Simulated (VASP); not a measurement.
Re:

```
CELL_PARAMETERS angstrom
-1.54319 1.54319 1.54319
1.54319 -1.54319 1.54319
1.54319 1.54319 -1.54319
ATOMIC_POSITIONS crystal
Re 0.00000 0.00000 0.00000
```

This isn't the form of Re at room conditions, which is hcp.

* Program: VASP 6.6.1
* Task: relaxation of cell and atoms
* Functional: LDA
* Potentials or basis: VASP PAW LDA potentials, release 64 (Re)
* Cutoff: 600 eV
* k mesh: 14 × 14 × 14
* Occupations: gaussian, width 0.1 eV
* Spin: no spin polarisation

At the start: pressure -5.2 GPa; volume 14.70 Å³/atom.

Problem. Where does the relaxation end?

Solution. Over 4 steps the energy falls by 3.1 meV/atom and the volume is 14.51 Å³/atom (-1.3 %); space group Im-3m (No. 229, to 0.1 Å) before and after.

Step by step:
```
step  energy change (eV)  largest force (eV/Å)  pressure (GPa)  volume (Å³)
   1              0.0000                0.0000           -5.15        14.70
   2              0.0567                0.0000           25.54        13.72
   3             -0.0031                0.0000           -0.13        14.51
   4             -0.0031                0.0000           -0.02        14.51
```

Final structure:
```cif
data_structure
_symmetry_space_group_name_H-M 'P 1'
_symmetry_Int_Tables_number 1
_cell_length_a 2.6612
_cell_length_b 2.6612
_cell_length_c 2.6612
_cell_angle_alpha 109.471
_cell_angle_beta 109.471
_cell_angle_gamma 109.471
_cell_volume 14.51
loop_
_atom_site_label
_atom_site_type_symbol
_atom_site_fract_x
_atom_site_fract_y
_atom_site_fract_z
_atom_site_occupancy
Re1 Re 0.00000 0.00000 0.00000 1
```

The LDA cell relaxation behind this took 20 s on one MPI rank of Intel Xeon 8481C. Command: `mpirun -np 1 vasp_std > vasp.out`. The host was shared with other jobs.
